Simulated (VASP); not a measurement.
The system is BP.

```
B P
1.0
     0.00000    2.26832    2.26832
     2.26832    0.00000    2.26832
     2.26832    2.26832    0.00000
B P
1 1
Cartesian
  0.0000 0.0000 0.0000
  1.1342 1.1342 1.1342
```

Base run:

- Program: VASP 6.6.1
- Functional: PBE
- Potentials or basis: VASP PAW PBE potentials, release 64 (B, P)
- Cutoff: 500 eV
- k mesh: 8 × 8 × 8
- Occupations: gaussian, width 0.01 eV
- Spin: no spin polarisation

Its results: band gap on the k mesh 1.27 eV (least direct gap 3.40 eV); pressure 1.1 GPa.

Question: The run is repeated on the same cell with these changes: functional from PBE to HSE06; cutoff from 500 eV to 420 eV; k mesh from 8 × 8 × 8 to 6 × 6 × 6. What comes out?

Answer: Band gap on the k mesh 2.06 eV (least direct gap 4.34 eV); pressure -1.8 GPa.

Several settings changed at once.

Caveats: the PAW data sets were made with another functional, which shifts forces and pressure a little (at least some runs).

A k mesh can miss the band edges.

Wall time of the runs with 2 atoms in the input: PBE single point, 6.1 s; HSE06 single point, 6.9 min. They ran on one MPI rank of Intel Xeon 8481C. Launch command: `mpirun -np 1 vasp_std > vasp.out`. The times give a sense of scale, and aren't a controlled comparison. The hosts were shared, so the times are rough.
